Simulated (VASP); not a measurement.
# Ga16CuAs16 (a cell with a defect) in VASP: single point with PBE

Aim: the single point of Ga16CuAs16 (a cell with a defect) with PBE.

All numbers are computed with VASP 6.6.1; they aren't measurements. Logs are shortened: lines on timing, memory, paths and dates and some standing lists are left out, and cuts for length are marked.

### Step 1. The cell of the first run

The cell holds a defect, 33 atoms: a = 9.812 Å, b = 9.812 Å, c = 9.812 Å, α = 109.47°, β = 109.47°, γ = 109.47°.

### Step 2. Single point, PBE, collinear spin

INCAR reads:

```
SYSTEM = Ga16CuAs16
PREC = Accurate
ENCUT = 520
EDIFF = 1E-6
ISMEAR = -1
SIGMA = 0.01
LREAL = Auto
LASPH = .TRUE.
NELM = 200
ALGO = Normal
ISIF = 2
LWAVE = .FALSE.
LCHARG = .FALSE.
ISPIN = 2
MAGMOM = 0.03 0.03 0.03 0.03 0.03 0.03 0.03 0.03 0.03 0.03 0.03 0.03 0.03 0.03 0.03 0.03 0.03 0.03 0.03 0.03 0.03 0.03 0.03 0.03 0.03 0.03 0.03 0.03 0.03 0.03 0.03 0.03 0.03
LORBIT = 11
NUPDOWN = 1.0
LMAXMIX = 4
GGA = PE
NBANDS = 176
GGA_COMPAT = .FALSE.
```

KPOINTS reads:

```
Automatic mesh
0
G
  1 1 1
  0 0 0
```

POSCAR reads:

```
Ga16CuAs16
1.0
   -5.6649742000      5.6649742000     -5.6649742000
    5.6649742000      5.6649742000      5.6649742000
    5.6649742000     -5.6649742000     -5.6649742000
Ga As Cu
16 16 1
Direct
   -0.0014437842     -0.0002696394     -0.0032112238
   -0.0007631985      0.2526478408      0.7440238651
    0.0003573714      0.5007981325      0.4977662564
    0.0005165072      0.7533141987      0.2445717229
    0.2502243523     -0.0014647022      0.7432303928
    0.2479525856      0.2488562966      0.4942284644
    0.2424432930      0.5012954869      0.2461806446
    0.2476874475      0.7495498391     -0.0065579292
    0.4996450822      0.0026041601      0.4986727036
    0.4995729725      0.2425432935      0.2435620095
    0.4997823291      0.5001000711     -0.0110598915
    0.4996760621      0.7534059025      0.7470816019
    0.7521539110      0.0018518178      0.2457411015
    0.7493261840      0.2481817128     -0.0073339257
    0.7516776511      0.5005774784      0.7460311117
    0.7569795287      0.7587234025      0.5031442156
    0.0039079613      0.0052840488      0.7496656384
    0.0000395412      0.2509284155      0.4949621836
   -0.0044416795      0.5011775694      0.2455331571
   -0.0003303634      0.7505358983     -0.0053896097
    0.2490809226      0.0007278056      0.4948274963
    0.2492100494      0.2500172905      0.2452078246
    0.2489666237      0.5008089887     -0.0048514784
    0.2493678612      0.7503039467      0.7454551161
    0.4998722677     -0.0031549129      0.2459605200
    0.4997595576      0.2483131344     -0.0073143316
    0.4998522323      0.5010723615      0.7423299474
    0.4997579689      0.7524831269      0.4971096779
    0.7498759659      0.0007218921     -0.0041865151
    0.7504388105      0.2512240038      0.7453213114
    0.7497695223      0.5005756249      0.4955445340
    0.7507237191      0.7516879777      0.2457505455
    0.4994919483      0.5003129582      0.2467649367
```

Potentials or basis: VASP PAW PBE potentials, release 64 (Ga_d, As, Cu).

Launch:

```bash
cat potpaw_PBE.64/Ga_d/POTCAR potpaw_PBE.64/As/POTCAR potpaw_PBE.64/Cu/POTCAR > POTCAR
mpirun -np 1 vasp_gam > vasp.out
```

OUTCAR:

```text
SYSTEM = Ga16CuAs16
   PREC = Accurate
   ENCUT = 520
   EDIFF = 1E-6
   ISMEAR = -1
   LREAL = Auto
   LASPH = .TRUE.
   NELM = 200
   ISIF = 2
   ISPIN = 2
   LORBIT = 11
   NUPDOWN = 1.0
   GGA = PE

 ion  position               nearest neighbor table
   1  0.999  1.000  0.997-  29 2.44  20 2.44  22 2.45  17 2.46
   2  0.999  0.253  0.744-  18 2.44  30 2.44  23 2.45  17 2.46
   3  0.000  0.501  0.498-  24 2.44  18 2.44  31 2.45  19 2.46
   4  0.001  0.753  0.245-  21 2.44  20 2.44  32 2.45  19 2.46
   5  0.250  0.999  0.743-  24 2.44  21 2.44  26 2.45  17 2.46
   6  0.248  0.249  0.494-  21 2.44  18 2.44  22 2.45  27 2.46
   7  0.242  0.501  0.246-  19 2.42  23 2.48  28 2.48  22 2.49  33 2.52
   8  0.248  0.750  0.993-  20 2.44  24 2.44  23 2.45  25 2.46
   9  0.500  0.003  0.499-  21 2.44  30 2.44  28 2.45  25 2.46
  10  0.500  0.243  0.244-  25 2.42  26 2.48  22 2.49  31 2.49  33 2.52
  11  0.500  0.500  0.989-  27 2.42  26 2.48  32 2.48  23 2.48  33 2.53
  12  0.500  0.753  0.747-  24 2.44  29 2.44  28 2.45  27 2.46
  13  0.752  0.002  0.246-  18 2.44  29 2.44  32 2.45  25 2.46
  14  0.749  0.248  0.993-  29 2.44  30 2.44  26 2.45  19 2.46
  15  0.752  0.501  0.746-  30 2.44  20 2.44  31 2.45  27 2.46
  16  0.757  0.759  0.503-  17 2.42  32 2.48  28 2.48  31 2.49  33 2.53
  17  0.004  0.005  0.750-  16 2.42   5 2.46   1 2.46   2 2.46
  18  0.000  0.251  0.495-  13 2.44   2 2.44   3 2.44   6 2.44
  19  0.996  0.501  0.246-   7 2.42  14 2.46   3 2.46   4 2.46
  20  1.000  0.751  0.995-   8 2.44   4 2.44  15 2.44   1 2.44
  21  0.249  0.001  0.495-   9 2.44   6 2.44   4 2.44   5 2.44
  22  0.249  0.250  0.245-   1 2.45   6 2.45   7 2.49  10 2.49  33 2.83
  23  0.249  0.501  0.995-   2 2.45   8 2.45   7 2.48  11 2.48  33 2.85
  24  0.249  0.750  0.745-   5 2.44   3 2.44  12 2.44   8 2.44
  25  0.500  0.997  0.246-  10 2.42   8 2.46  13 2.46   9 2.46
  26  0.500  0.248  0.993-   5 2.45  14 2.45  10 2.48  11 2.48
  27  0.500  0.501  0.742-  11 2.42   6 2.46  15 2.46  12 2.46
  28  0.500  0.752  0.497-   9 2.45  12 2.45  16 2.48   7 2.48  33 2.85
  29  0.750  0.001  0.996-   1 2.44  14 2.44  12 2.44  13 2.44
  30  0.750  0.251  0.745-  15 2.44   9 2.44  14 2.44   2 2.44
  31  0.750  0.501  0.496-   3 2.45  15 2.45  16 2.49  10 2.49  33 2.83
  32  0.751  0.752  0.246-   4 2.45  13 2.45  16 2.48  11 2.48  33 2.85
  33  0.499  0.500  0.247-  10 2.52   7 2.52  16 2.53  11 2.53  31 2.83  22 2.83  28 2.85  23 2.85
                            32 2.85

  LATTYP: Found a body centered cubic cell.
 ALAT       =    11.3299484000

  Lattice vectors:

 A1 = (  -5.6649742000,   5.6649742000,  -5.6649742000)
 A2 = (   5.6649742000,   5.6649742000,   5.6649742000)
 A3 = (   5.6649742000,  -5.6649742000,  -5.6649742000)

Analysis of symmetry for initial positions (statically):
=====================================================================
 Subroutine PRICEL returns:
 Original cell was already a primitive cell.

 Routine SETGRP: Setting up the symmetry group for a
 body centered cubic supercell.

 Subroutine GETGRP returns: Found  1 space group operations
 (whereof  1 operations were pure point group operations)
 out of a pool of 48 trial point group operations.

The static configuration has the point symmetry C_1 .

Analysis of symmetry for dynamics (positions and initial velocities):
=====================================================================
 Subroutine PRICEL returns:
 Original cell was already a primitive cell.

 Routine SETGRP: Setting up the symmetry group for a
 body centered cubic supercell.

 Subroutine GETGRP returns: Found  1 space group operations
 (whereof  1 operations were pure point group operations)
 out of a pool of 48 trial point group operations.

The dynamic configuration has the point symmetry C_1 .

Analysis of structural, dynamic, and magnetic symmetry:
=====================================================================
 Subroutine PRICEL returns:
 Original cell was already a primitive cell.

 Routine SETGRP: Setting up the symmetry group for a
 body centered cubic supercell.

 Subroutine GETGRP returns: Found  1 space group operations
 (whereof  1 operations were pure point group operations)
 out of a pool of 48 trial point group operations.

The overall configuration has the point symmetry C_1 .
[... 121 lines left out ...]
   total plane-waves  NPLWV = 512000
   dimension x,y,z NGX =    80 NGY =   80 NGZ =   80
   dimension x,y,z NGXF=   160 NGYF=  160 NGZF=  160
   ions per type =              16  16   1
   NGX,Y,Z   is equivalent  to a cutoff of  13.55, 13.55, 13.55 a.u.
   NGXF,Y,Z  is equivalent  to a cutoff of  27.11, 27.11, 27.11 a.u.
 SYSTEM =  Ga16CuAs16
   PREC   = accura    normal or accurate (medium, high low for compatibility)
   ISTART =      0    job   : 0-new  1-cont  2-samecut
   ICHARG =      2    charge: 1-file 2-atom 10-const
   ISPIN  =      2    spin polarized calculation?
   LNONCOLLINEAR =      F non collinear calculations
   LSORBIT =      F    spin-orbit coupling
   LASPH  =      T    aspherical Exc in radial PAW
   ENCUT  =  520.0 eV  38.22 Ry    6.18 a.u.  18.24 18.24 18.24*2*pi/ulx,y,z
   NELM   =    200;   NELMIN=  2; NELMDL= -5     # of ELM steps
   EDIFF  = 0.1E-05   stopping-criterion for ELM
   LREAL  =      T    real-space projection
   EDIFFG = 0.1E-04   stopping-criterion for IOM
   NSW    =      0    number of steps for IOM
   IBRION =     -1    ionic relax: 0-MD 1-quasi-New 2-CG
   NFREE  =      0    steps in history (QN), initial steepest desc. (CG)
   ISIF   =      2    stress and relaxation
   ISYM   =      2    0-nonsym 1-usesym 2-fastsym
   POTIM  = 0.5000    time-step for ionic-motion
   TEBEG  =    0.0;   TEEND  =   0.0 temperature during run
   PSTRESS=    0.0 pullay stress
   NELECT =     299.0000    total number of electrons
   NUPDOWN=       1.0000    fix difference up-down
   EMIN   =  10.00;   EMAX   =-10.00  energy-range for DOS
   EFERMI =   0.00;   METHOD = LEGACY
   ISMEAR =    -1;   SIGMA  =   0.01  broadening in eV -4-tet -1-fermi 0-gaus
   EFERMI_NEDOS =   21; number of points for ismear=-14 and -15
   IALGO  =     38    algorithm
   IMIX   =      4    mixing-type and parameters
     AMIX     =   0.40;   BMIX     =  1.00
     AMIX_MAG =   1.60;   BMIX_MAG =  1.00
  volume/ion in A,a.u.               =      22.04       148.71
  Fermi-wavevector in a.u.,A,eV,Ry     =   1.217346  2.300450 20.162892  1.481931
  Thomas-Fermi vector in A             =   2.352669
   LORBIT       =     11    0 simple, 1 ext, 2 COOP (PROOUT), +10 PAW based schemes
   GGA     = PE    functional components
   LHFCALC =     F    Hartree Fock is set to
   AEXX    =    0.0000 exact exchange contribution
   IVDW    =     0    specifies the selected vdW correction
   LEPSILON=     F    determine dielectric tensor
   LRPA    =     F    only Hartree local field effects (RPA)
 spin polarized calculation
  energy-cutoff  :      520.00
  volume of cell :      727.20
 maximum number of plane-waves:      9739
 NGX is ok and might be reduce to    80
   NGX = 37   NGY = 37   NGZ = 37

 number of electron     298.9999992 magnetization       1.0000008

 Free energy of the ion-electron system (eV)
  ---------------------------------------------------
  ext. energy  EPLUGINS =         0.00000000
  ---------------------------------------------------
  free energy    TOTEN  =      -129.28102230 eV

  energy without entropy =     -129.28102222  energy(sigma->0) =     -129.28102226

 E-fermi :   4.2754     XC(G=0):  -9.6615

 val. band max:        4.3099381405   @ k =   0.0000   0.0000   0.0000
 cond. band min:       4.4277487710   @ k =   0.0000   0.0000   0.0000
 fundamental gap:      0.1178106305
 Fermi energy:         4.5999854137

 spin component 1

 k-point     1 :       0.0000    0.0000    0.0000
  band No.  band energies     occupation
      1     -10.9031      1.00000
      2     -10.9023      1.00000
      3     -10.9010      1.00000
      4     -10.8868      1.00000
      5     -10.8859      1.00000
      6     -10.8849      1.00000
[... 153 lines left out ...]
    160       6.4986      0.00000
    161       6.7501      0.00000
 Fermi energy:         4.2753777055

 spin component 2

 k-point     1 :       0.0000    0.0000    0.0000
  band No.  band energies     occupation
      1     -10.8996      1.00000
      2     -10.8987      1.00000
      3     -10.8923      1.00000
      4     -10.8805      1.00000
      5     -10.8800      1.00000
      6     -10.8796      1.00000
[... 153 lines left out ...]
    160       6.5410      0.00000
    161       6.7644      0.00000
 [bands above 161 left out]

------------------------ aborting loop because EDIFF is reached ----------------------------------------

  FORCE on cell =-STRESS in cart. coord.  units (eV):
  Direction    XX          YY          ZZ          XY          YZ          ZX
  --------------------------------------------------------------------------------------
  -------------------------------------------------------------------------------------
  Total       24.0806472     23.9671915     23.9454089      0.0242528     -0.0410333      0.0424085
  in kB       53.0548312     52.8048640     52.7568723      0.0534341     -0.0904052      0.0934350
  external PRESSURE =      52.8721892 kB  Pullay stress =       0.0000000 kB

 VOLUME and BASIS-vectors are now :
 -----------------------------------------------------------------------------
  energy-cutoff  :      520.00
  volume of cell :      727.20
      direct lattice vectors                 reciprocal lattice vectors
    -5.664974200  5.664974200 -5.664974200     0.000000000  0.088261655 -0.088261655
     5.664974200  5.664974200  5.664974200     0.088261655  0.088261655  0.000000000
     5.664974200 -5.664974200 -5.664974200     0.088261655  0.000000000 -0.088261655

 POSITION                                       TOTAL-FORCE (eV/Angst)
 -----------------------------------------------------------------------------------
      5.65343      5.67346     -5.64013        -0.003386     -0.000275     -0.007885
     -0.01453      2.87702     -8.44428        -0.000432     -0.003019      0.002754
      5.65482      0.01920      0.01515        -0.002447     -0.004344     -0.003122
      5.65007      2.88494      2.87909        -0.000293      0.002985     -0.001978
      8.44954      2.86381      0.02878         0.001971      0.007920     -0.003465
      2.80491      0.01462     -2.79467         0.006307     -0.003059      0.005754
[... 25 lines left out ...]
      1.39763      7.11895     -1.38671        -0.002836      0.006718      0.004455
      1.40257      4.26595     -1.39327         0.010555     -0.000691     -0.002738
 -----------------------------------------------------------------------------------
    total drift:                               -0.058796      0.025118      0.032586

  FREE ENERGIE OF THE ION-ELECTRON SYSTEM (eV)
  ---------------------------------------------------
  free  energy   TOTEN  =      -129.2810223033 eV

  energy  without entropy=     -129.2810222223  energy(sigma->0) =     -129.28102226

 total charge

# of ion       s       p       d       tot
------------------------------------------
    1        0.874   0.803   9.999  11.676
    2        0.874   0.803   9.999  11.676
    3        0.874   0.803   9.999  11.676
    4        0.874   0.803   9.999  11.677
    5        0.874   0.804   9.999  11.677
    6        0.874   0.803   9.999  11.676
[... 25 lines left out ...]
   32        1.202   1.618   0.032   2.852
   33        0.375   0.269   9.303   9.947
--------------------------------------------------
tot         33.469  39.251 169.806 242.526

 magnetization (x)

# of ion       s       p       d       tot
------------------------------------------
    1        0.021   0.004   0.000   0.025
    2        0.021   0.004   0.000   0.025
    3        0.021   0.004   0.000   0.025
    4        0.021   0.004   0.000   0.025
    5        0.020   0.004   0.000   0.024
    6        0.020   0.004   0.000   0.025
[... 25 lines left out ...]
   32        0.021   0.001   0.001   0.023
   33        0.078   0.003  -0.006   0.076
--------------------------------------------------
tot          0.638   0.054   0.015   0.707
```

Run time: 13 min. Hardware: 1 thread of Intel Xeon Platinum 8259CL at 2.50GHz (Skylake/Cascade Lake), shared host; peak memory 1.4 GiB.

Results:

```yaml
Free_energy: -129.2810 eV
Pressure: 5.3 GPa
Largest_force: 0.011 eV/Å
Net_moment: 1.00 μB per cell
Site_moments: Ga +0.03, +0.02, +0.01 (each value once); As +0.00, +0.02 (each value once); Cu +0.08 μB
Valence_electrons_inside_the_program's_atomic_spheres: Ga 11.68, 11.69 (each value once); As 2.85, 2.87 (each value once); Cu 9.95
```

Forces in eV/Å, atoms in the order of the input:
```
Ga  -0.003  0.000 -0.008
Ga   0.000 -0.003  0.003
Ga  -0.002 -0.004 -0.003
Ga   0.000  0.003 -0.002
Ga   0.002  0.008 -0.003
Ga   0.006 -0.003  0.006
Ga   0.004  0.001  0.005
Ga  -0.007 -0.004  0.004
Ga  -0.005  0.003 -0.001
Ga   0.002 -0.005 -0.005
Ga  -0.002  0.002  0.000
Ga  -0.001  0.001 -0.001
Ga  -0.006  0.004 -0.003
Ga   0.002 -0.006  0.008
Ga   0.007  0.005 -0.002
Ga   0.003  0.004  0.001
As   0.000  0.002 -0.006
As   0.004  0.003 -0.001
As   0.003 -0.006 -0.002
As   0.003 -0.001  0.005
As  -0.006 -0.003  0.000
As   0.002  0.002  0.000
As  -0.002  0.003  0.007
As   0.000  0.001  0.006
As  -0.010 -0.003 -0.002
As   0.002 -0.003 -0.007
As   0.007 -0.004 -0.004
As   0.001 -0.005 -0.001
As  -0.004  0.003  0.003
As  -0.002  0.002  0.000
As  -0.003  0.000  0.002
As  -0.003  0.007  0.004
Cu   0.011 -0.001 -0.003
```

Caveat: the k points lie up to 0.78 Å⁻¹ apart; the total moment is fixed, so each spin has its own Fermi level and the state may be an excited one.
